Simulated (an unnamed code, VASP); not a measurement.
**One calculation of AgCl, two programs**

Contents of INCAR:

```
SYSTEM = AgCl
PREC = Accurate
ENCUT = 520
EDIFF = 1E-6
ISMEAR = -1
SIGMA = 0.02
LREAL = .False.
LASPH = .True.
NELM = 80
ALGO = Normal
ISIF = 2
LWAVE = .False.
LCHARG = .True.
GGA = PE
LELF = .True.
LVHAR = .True.
NBANDS = 16
```

KPOINTS

```
regular mesh
0
Gamma
  8 8 8
  0 0 0
```

Contents of POSCAR:

```
AgCl
1.0
    0.0000000000      2.7454185000      2.7731500000
    2.7454185000      0.0000000000      2.7731500000
    2.7454185000      2.7454185000      0.0000000000
Ag Cl
1 1
Direct
    0.5000000000      0.5000000000      0.5000000000
    0.0000000000      0.0000000000      0.0000000000
```

Input for the unnamed code:

```yaml
crystal:
  lattice:
    - [0.0, 2.7454185, 2.77315]
    - [2.7454185, 0.0, 2.77315]
    - [2.7454185, 2.7454185, 0.0]
  atoms:
    - { symbol: Ag, position: [0.5, 0.5, 0.5] }
    - { symbol: Cl, position: [0.0, 0.0, 0.0] }
kpoints:
  mp_grid: { grid: [8, 8, 8] }
scf:
  occupations: { method: fermi_dirac, width: 0.02 }
hamiltonian:
  xc: pbe
  pseudopotentials: { kind: all_electron, lapw: { basis_error: 0.0005 } }
output:
  forces: true
  stress: true
  eigenvalues: true
```

Change from the starting cell: x and y stretched by -1 %, z held.

Alike in both runs: task single point; functional PBE; k mesh 8 × 8 × 8; occupations fermi-dirac, width 0.02 eV; no spin polarisation.

|  | VASP | unnamed code |
| --- | --- | --- |
| version | VASP 6.6.1 | unnamed code |
| potentials or method | VASP PAW PBE potentials, release 64 (Ag, Cl), cutoff 520 eV | all-electron LAPW, scalar-relativistic |

The unnamed code gave:

```
gap on the k mesh at the Fermi level (eV)                     : 0.88
pressure (GPa)                                                : 2.7
traceless stress, the component that is largest in VASP (GPa) : -0.21
```

Question: Which values does VASP return?

Answer: gap on the k mesh at the Fermi level (eV): 0.87; pressure (GPa): 2.5; traceless stress, the component that is largest in VASP (GPa): -0.21.

The unnamed code ran all-electron here, and VASP with PAW potentials.
